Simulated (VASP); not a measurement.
# Te2Mo in VASP: further runs

Runs on Te2Mo. Level: HSE06. Tasks: single point.

Program: VASP 6.6.1. These are calculated values, not measurements. Logs are shortened: lines on timing, memory, paths and dates and some standing lists are left out, and cuts for length are marked.

**1. The cell of the first run**

The cell holds a slab with vacuum, 3 atoms: a = 3.526 Å, b = 3.526 Å, c = 31.534 Å, α = 90.00°, β = 90.00°, γ = 120.00°.

**2. Single point, HSE06 (strain -1.0%)**

Input file POSCAR:

```
Te2Mo
1.0
    3.5257475478      0.0000000000      0.0000000000
   -1.7628737739      3.0533869437      0.0000000000
    0.0000000000      0.0000000000     31.5341825584
Mo Te
1 2
Direct
    0.3333333333      0.6666666667      0.2854045759
    0.6666666667      0.3333333333      0.3425439551
    0.6666666667      0.3333333333      0.2282651968
```

Input file INCAR.step1:

```
SYSTEM = Te2Mo
PREC = Accurate ; ENCUT = 520
EDIFF = 1E-5 ; ISMEAR = 0
SIGMA = 0.01 ; LREAL = .False.
LASPH = .True. ; NELM = 60
ALGO = Normal ; ISIF = 2
LWAVE = .True. ; LCHARG = .False.
LDIPOL = .True. ; IDIPOL = 3
DIPOL = 0.5 0.5 0.285 ; GGA = PE
NBANDS = 20
```

Input file INCAR.step2:

```
SYSTEM = Te2Mo
PREC = Accurate ; ENCUT = 520
EDIFF = 1E-6 ; ISMEAR = 0
SIGMA = 0.01 ; LREAL = .False.
LASPH = .True. ; NELM = 60
ALGO = Normal ; ISIF = 2
LWAVE = .False. ; LCHARG = .False.
LDIPOL = .True. ; IDIPOL = 3
DIPOL = 0.5 0.5 0.285 ; GGA = PE
LHFCALC = .True. ; HFSCREEN = 0.2079
PRECFOCK = Normal ; ISTART = 1
NBANDS = 20
```

Input file KPOINTS:

```
Automatic mesh
0
Gamma
  6 6 1
  0 0 0
```

Potentials or basis: VASP PAW PBE potentials, release 64 (Mo_sv, Te).

Command:

```console
> cat potpaw_PBE.64/Mo_sv/POTCAR potpaw_PBE.64/Te/POTCAR > POTCAR
> cp INCAR.step1 INCAR
> mpirun -np 1 vasp_std > vasp.out
> cp INCAR.step2 INCAR
> mpirun -np 1 vasp_std > vasp.out
```

OUTCAR:

```text
SYSTEM = Te2Mo
   PREC = Accurate
   ENCUT = 520
   EDIFF = 1E-6
   ISMEAR = 0
   LREAL = .False.
   LASPH = .True.
   NELM = 60
   ISIF = 2
   GGA = PE
   LHFCALC = .True.
   HFSCREEN = 0.2079
   PRECFOCK = Normal
   ISTART = 1

 ion  position               nearest neighbor table
   1  0.333  0.667  0.285-   3 2.72   3 2.72   3 2.72   2 2.72   2 2.72   2 2.72
   2  0.667  0.333  0.343-   1 2.72   1 2.72   1 2.72   3 3.60
   3  0.667  0.333  0.228-   1 2.72   1 2.72   1 2.72   2 3.60

  LATTYP: Found a hexagonal cell.
 ALAT       =     3.5257475478
 C/A-ratio  =     8.9439706419

  Lattice vectors:

 A1 = (   3.5257475478,   0.0000000000,   0.0000000000)
 A2 = (  -1.7628737739,   3.0533869437,   0.0000000000)
 A3 = (   0.0000000000,   0.0000000000,  31.5341825584)

Analysis of symmetry for initial positions (statically):
=====================================================================
 Subroutine PRICEL returns:
 Original cell was already a primitive cell.

 Routine SETGRP: Setting up the symmetry group for a
 hexagonal supercell.

 Subroutine GETGRP returns: Found 12 space group operations
 (whereof  6 operations were pure point group operations)
 out of a pool of 24 trial point group operations.

The static configuration has the point symmetry C_3v.
 The point group associated with its full space group is D_3h.

Analysis of symmetry for dynamics (positions and initial velocities):
=====================================================================
 Subroutine PRICEL returns:
 Original cell was already a primitive cell.

 Routine SETGRP: Setting up the symmetry group for a
 hexagonal supercell.

 Subroutine GETGRP returns: Found 12 space group operations
 (whereof  6 operations were pure point group operations)
 out of a pool of 24 trial point group operations.

The dynamic configuration has the point symmetry C_3v.
 The point group associated with its full space group is D_3h.

 Subroutine INISYM returns: Found 12 space group operations
 (whereof  6 operations are pure point group operations),
 and found     1 'primitive' translations

----------------------------------------------------------------------------------------

                                     Primitive cell

  volume of cell :     339.4803

  direct lattice vectors                    reciprocal lattice vectors
     3.525747548  0.000000000  0.000000000     0.283627794  0.163752583  0.000000000
    -1.762873774  3.053386944  0.000000000     0.000000000  0.327505167  0.000000000
[... 82 lines left out ...]
   EMIN   =  10.00;   EMAX   =-10.00  energy-range for DOS
   EFERMI =   0.00;   METHOD = LEGACY
   ISMEAR =     0;   SIGMA  =   0.01  broadening in eV -4-tet -1-fermi 0-gaus
   EFERMI_NEDOS =   21; number of points for ismear=-14 and -15
   IALGO  =     38    algorithm
   IMIX   =      1    mixing-type and parameters
     AMIX     =   0.40;   BMIX     =  1.00
     AMIX_MAG =   1.60;   BMIX_MAG =  1.00
  volume/ion in A,a.u.               =     113.16       763.64
  Fermi-wavevector in a.u.,A,eV,Ry     =   0.695229  1.313792  6.576281  0.483343
  Thomas-Fermi vector in A             =   1.777943
   LORBIT       =      0    0 simple, 1 ext, 2 COOP (PROOUT), +10 PAW based schemes
   GGA     = PE    functional components
   LHFCALC =     T    Hartree Fock is set to
   PRECFOCK=normal    Normal, Fast or Accurate (Low or Medium for compatibility)
   ENCUT4O =  -1.0   cutoff for four orbital integrals eV
   NKREDX  =     1    reduce k-point grid by
   NKREDY  =     1    reduce k-point grid by
   NKREDZ  =     1    reduce k-point grid by
   AEXX    =    0.2500 exact exchange contribution
   HFSCREEN=    0.2079 screening length (either q_TF or 0.3 A-1)
   HFSCREENC=   0.2079 screening length for correlation (either q_TF or 0.3 A-1)
   ENCUTFOCK=  -1.0 apply spherical cutoff to Coloumb kernel
   IVDW    =     0    specifies the selected vdW correction
   LEPSILON=     F    determine dielectric tensor
   LRPA    =     F    only Hartree local field effects (RPA)
 non-spin polarized calculation
 Gauss-broadening in eV      SIGMA  =   0.01
  energy-cutoff  :      520.00
  volume of cell :      339.48
 maximum number of plane-waves:      9237
 NGX is ok and might be reduce to    28
  NGX = 20; NGY = 20; NGZ =180

 number of electron      26.0000001 magnetization

 dipolmoment           0.000000      0.000000     -0.000004 electrons x Angstroem

 Free energy of the ion-electron system (eV)
  ---------------------------------------------------
  ext. energy  EPLUGINS =         0.00000000
  ---------------------------------------------------
  free energy    TOTEN  =       -21.80951954 eV

  energy without entropy =      -21.80951954  energy(sigma->0) =      -21.80951954

 E-fermi :  -2.1186     XC(G=0):  -2.2581

 val. band max:       -2.3524914550   @ k =   0.3333   0.3333   0.0000
 cond. band min:      -0.7945074794   @ k =   0.3333   0.3333   0.0000
 fundamental gap:      1.5579839756
 Fermi energy:        -2.1186231566

 k-point     1 :       0.0000    0.0000    0.0000
  band No.  band energies     occupation
      1     -67.0763      2.00000
      2     -39.8274      2.00000
      3     -39.6769      2.00000
      4     -39.6769      2.00000
      5     -16.3052      2.00000
      6     -15.2203      2.00000
[... 150 lines left out ...]
     19       3.5094      0.00000
     20       5.6443      0.00000

------------------------ aborting loop because EDIFF is reached ----------------------------------------

 vacuum level on the upper side and lower side of the slab       (xc-potential included)         0.002         0.002

  FORCE on cell =-STRESS in cart. coord.  units (eV):
  Direction    XX          YY          ZZ          XY          YZ          ZX
  --------------------------------------------------------------------------------------
  -------------------------------------------------------------------------------------
  Total       -0.7990989     -0.7990989     -1.1137687      0.0000000      0.0000000     -0.0000000
  in kB       -3.7713469     -3.7713469     -5.2564307      0.0000000      0.0000000     -0.0000000
  external PRESSURE =      -4.2663748 kB  Pullay stress =       0.0000000 kB

 VOLUME and BASIS-vectors are now :
 -----------------------------------------------------------------------------
  energy-cutoff  :      520.00
  volume of cell :      339.48
      direct lattice vectors                 reciprocal lattice vectors
     3.525747548  0.000000000  0.000000000     0.283627794  0.163752583  0.000000000
    -1.762873774  3.053386944  0.000000000     0.000000000  0.327505167  0.000000000
     0.000000000  0.000000000 31.534182558     0.000000000  0.000000000  0.031711620

 POSITION                                       TOTAL-FORCE (eV/Angst)
 -----------------------------------------------------------------------------------
     -0.00000      2.03559      9.00000         0.000000      0.000000     -0.000000
      1.76287      1.01780     10.80184        -0.000000     -0.000000     -0.311093
      1.76287      1.01780      7.19816        -0.000000     -0.000000      0.311093
 -----------------------------------------------------------------------------------
    total drift:                               -0.000010      0.000005     -0.000008

  FREE ENERGIE OF THE ION-ELECTRON SYSTEM (eV)
  ---------------------------------------------------
  free  energy   TOTEN  =       -21.8095195444 eV

  energy  without entropy=      -21.8095195444  energy(sigma->0) =      -21.80951954

 vacuum level on the upper side and lower side of the slab         2.842         2.842
```

OSZICAR.step1:

```text
N       E                     dE             d eps       ncg     rms          rms(c)
DAV:   1     0.130064813524E+03    0.13006E+03   -0.11902E+04   392   0.938E+02
DAV:   2    -0.663727062360E+01   -0.13670E+03   -0.13281E+03   384   0.181E+02
DAV:   3    -0.184297252689E+02   -0.11792E+02   -0.11665E+02   400   0.463E+01
[... 12 lines left out ...]
DAV:  16    -0.180137550773E+02   -0.89803E-04   -0.63672E-06   280   0.100E-02    0.560E-03
DAV:  17    -0.180138565564E+02   -0.10148E-03   -0.51130E-06   280   0.821E-03    0.197E-03
DAV:  18    -0.180138811856E+02   -0.24629E-04   -0.39248E-07   224   0.270E-03    0.572E-04
DAV:  19    -0.180138945274E+02   -0.13342E-04   -0.31134E-07   216   0.156E-03    0.531E-04
DAV:  20    -0.180138992142E+02   -0.46867E-05   -0.80998E-08   196   0.822E-04
   1 F= -.18013899E+02 E0= -.18013899E+02  d E =-.124886E-30
```

It took 44 min on 1 thread of Oxide Virtual Turin-like, shared host; peak memory 0.61 GiB.

What came out:

```yaml
Free_energy: -21.8095 eV
Largest_force: 0.311 eV/Å
Band_gap_on_the_k_mesh: 1.56 eV
```

Forces on the atoms (eV/Å):
```
Mo   0.000  0.000  0.000
Te   0.000  0.000 -0.311
Te   0.000  0.000  0.311
```

Levels at points of the mesh, in eV from the valence-band top:
```csv
k point,band 9,band 10,band 11,band 12,band 13,band 14,band 15,band 16,band 17,band 18
"(0.00, 0.00, 0.00)",-1.98,-1.98,-1.02,-1.02,-0.57,3.74,3.74,4.08,4.08,4.61
"(0.50, 0.00, 0.00)",-3.85,-2.66,-1.95,-0.91,-0.40,1.93,2.33,3.96,4.44,4.64
```

Caveat: the cell differs from its parent crystal (strain -1.0%); the PAW data sets were made with another functional, which shifts forces and pressure a little; spin-orbit coupling is left out, which moves the levels of the heavy elements.

**3. Single point, HSE06**

This run uses another cell than the first one.

Input file POSCAR:

```
Te2Mo
1.0
    3.5613611594      0.0000000000      0.0000000000
   -1.7806805797      3.0842292361      0.0000000000
    0.0000000000      0.0000000000     31.5341825584
Mo Te
1 2
Direct
    0.3333333333      0.6666666667      0.2854045759
    0.6666666667      0.3333333333      0.3421377291
    0.6666666667      0.3333333333      0.2286714228
```

Input file INCAR.step1:

```
ALGO = Normal
DIPOL = 0.5 0.5 0.285
EDIFF = 1E-5
ENCUT = 520
GGA = PE
IDIPOL = 3
ISIF = 2
ISMEAR = 0
LASPH = T
LCHARG = F
LDIPOL = T
LREAL = F
LWAVE = T
NBANDS = 20
NELM = 60
PREC = Accurate
SIGMA = 0.01
```

Input file INCAR.step2:

```
ALGO = Normal
DIPOL = 0.5 0.5 0.285
EDIFF = 1E-7
ENCUT = 520
GGA = PE
HFSCREEN = 0.2079
IDIPOL = 3
ISIF = 2
ISMEAR = 0
ISTART = 1
LASPH = T
LCHARG = F
LDIPOL = T
LHFCALC = T
LREAL = F
LWAVE = F
NBANDS = 20
NELM = 60
PREC = Accurate
PRECFOCK = Normal
SIGMA = 0.01
```

Input file KPOINTS:

```
k-points
0
Gamma
  6 6 1
```

Potentials or basis: VASP PAW PBE potentials, release 64 (Mo_sv, Te).

Command:

```console
> cat potpaw_PBE.64/Mo_sv/POTCAR potpaw_PBE.64/Te/POTCAR > POTCAR
> cp INCAR.step1 INCAR
> mpirun -np 1 vasp_std > vasp.out
> cp INCAR.step2 INCAR
> mpirun -np 1 vasp_std > vasp.out
```

Wall time 56 min (1 thread of Oxide Virtual Turin-like, shared host); peak memory 0.61 GiB.

It converged, with:

| Property | Result |
| --- | --- |
| Free energy | -21.7939 eV |
| Largest force | 0.304 eV/Å |
| Band gap on the k mesh | 1.45 eV |

Forces on the atoms (eV/Å):
```
Mo   0.000  0.000  0.000
Te   0.000  0.000 -0.304
Te   0.000  0.000  0.304
```

Levels at points of the mesh, in eV from the valence-band top:
```tsv
k point	band 11	band 12	band 13	band 14	band 15	band 16
(0.00, 0.00, 0.00)	-1.07	-1.07	-0.46	3.64	3.64	3.98
(0.50, 0.00, 0.00)	-1.86	-0.86	-0.50	1.85	2.28	3.94
```

Caveat: the PAW data sets were made with another functional, which shifts forces and pressure a little; spin-orbit coupling is left out, which moves the levels of the heavy elements.

(Continued in part 2 of 2.)
